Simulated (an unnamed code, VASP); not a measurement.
Li2Se in VASP and in the unnamed code

```
CELL_PARAMETERS angstrom
0.00000 2.99352 2.99352
2.99352 0.00000 2.99352
2.99352 2.99352 0.00000
ATOMIC_POSITIONS crystal
Se 0.00000 0.00000 0.00000
Li 0.25000 0.25000 0.25000
Li 0.75000 0.75000 0.75000
```

Alike in both runs: task single point; functional PBE; k mesh 3 × 3 × 3; no spin polarisation.

|  | VASP | unnamed code |
| --- | --- | --- |
| version | VASP 6.6.1 | unnamed code |
| potentials or method | VASP PAW PBE potentials, release 64 (Se, Li_sv) | plane waves |
| plane-wave cutoff (eV) | 750 | 420 |
| occupations | gaussian, width 0.01 eV | fixed |
| valence electrons in the cell | 12 | 22 |

The unnamed code gave:

```
gap on the k mesh at the Fermi level (eV) : 3.40
pressure (GPa)                            : 0.7
```

Question: Estimate VASP's values.

Answer: gap on the k mesh at the Fermi level (eV): 3.41; pressure (GPa): 0.6.

VASP's potentials hold 12 valence electrons a cell and the unnamed code's 22, so a difference there can come from the potentials and not from the codes.

The k mesh is coarse, so the values compare programs but aren't converged.

Cost of the runs:

- unnamed code: 0.55 s of wall time on 4 threads of an Arm Neoverse N1, started by `dft run input.yaml --threads 4 --pin off --max-ram 3686MiB --backend cpu --events-out ev --progress --plain --runs-dir out`.

Each time is that of a single run on a shared host, so it is rough. A run may also have computed things that aren't shown. The unnamed code was a development build. These times show the scale of the cost.
